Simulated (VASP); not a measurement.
# Al25Cu (a cell with a defect): single point with LDA

Al25Cu (a cell with a defect):

```
Cu Al
1.0
     0.00000    5.97412    5.97412
     5.97412    0.00000    5.97412
     5.97412    5.97412    0.00000
Cu Al
1 25
Direct
  0.00000 0.00000 0.34845
  0.00000 0.00000 0.66831
  0.99676 0.31797 0.00884
  0.99824 0.33008 0.33350
  0.99897 0.33349 0.66762
  0.00103 0.66651 0.00009
  0.00324 0.68203 0.32357
  0.00176 0.66992 0.66183
  0.31797 0.99676 0.00884
  0.33008 0.99824 0.33350
  0.33349 0.99897 0.66762
  0.33305 0.33305 0.99700
  0.33399 0.33399 0.33309
  0.33197 0.33197 0.66857
  0.33296 0.66704 0.99738
  0.33046 0.66954 0.33494
  0.33641 0.66359 0.66617
  0.66651 0.00103 0.00009
  0.68203 0.00324 0.32357
  0.66992 0.00176 0.66183
  0.66704 0.33296 0.99738
  0.66954 0.33046 0.33494
  0.66359 0.33641 0.66617
  0.66601 0.66601 0.00108
  0.66803 0.66803 0.33252
  0.66695 0.66695 0.66310
```

| Quantity | Value |
| --- | --- |
| Program | VASP 6.6.1 |
| Task | single point |
| Functional | LDA |
| Potentials or basis | VASP PAW LDA potentials, release 64 (Cu, Al) |
| Cutoff | 520 eV |
| k mesh | 4 × 4 × 4 |
| Occupations | methfessel-paxton, width 0.1 eV |
| Spin | no spin polarisation |

- Pressure: -1.9 GPa
- Largest force: 0.012 eV/Å
- Band gap on the k mesh: zero (bands 43 and 44 overlap by 0.70 eV)

Forces on the atoms (eV/Å):
```
Cu  -0.005 -0.005  0.000
Al   0.008  0.008  0.000
Al   0.002 -0.007  0.007
Al   0.003  0.000  0.005
Al   0.000  0.000 -0.001
Al   0.000  0.000  0.001
Al  -0.007  0.002 -0.007
Al   0.000  0.003 -0.005
Al  -0.007  0.002  0.007
Al   0.000  0.003  0.005
Al   0.000  0.000 -0.001
Al   0.000  0.000 -0.001
Al  -0.001 -0.001  0.000
Al   0.001  0.001  0.001
Al   0.003 -0.001  0.000
Al  -0.005  0.001  0.000
Al   0.003 -0.001  0.000
Al   0.000  0.000  0.001
Al   0.002 -0.007 -0.007
Al   0.003  0.000 -0.005
Al  -0.001  0.003  0.000
Al   0.001 -0.005  0.000
Al  -0.001  0.003  0.000
Al  -0.001 -0.001  0.000
Al   0.001  0.001 -0.001
Al   0.000  0.000  0.001
```

Stress tensor (GPa, compression positive):
```
-1.68  0.06  0.00
 0.06 -1.68  0.00
 0.00  0.00 -2.44
```

Levels at points of the mesh, in eV from the Fermi level:
```csv
k point,band 41,band 42,band 43,band 44,band 45,band 46,band 47,band 48
"(0.00, 0.00, 0.00)",-0.63,-0.33,-0.27,-0.14,0.56,0.60,0.60,0.62
"(0.50, 0.00, 0.00)",-0.40,-0.23,-0.22,-0.11,0.03,1.33,1.44,1.45
"(0.00, 0.00, 0.50)",-0.35,-0.30,-0.10,0.01,0.23,1.32,1.38,1.40
"(0.50, 0.50, 0.00)",-0.90,-0.32,-0.17,-0.07,0.29,1.02,1.05,1.16
"(0.00, 0.50, 0.50)",-0.94,-0.37,-0.26,-0.05,0.46,1.02,1.05,1.17
```

It took 33 min on 1 thread of Oxide Virtual Turin-like Processor, on a shared host, peak memory 0.59 GiB.
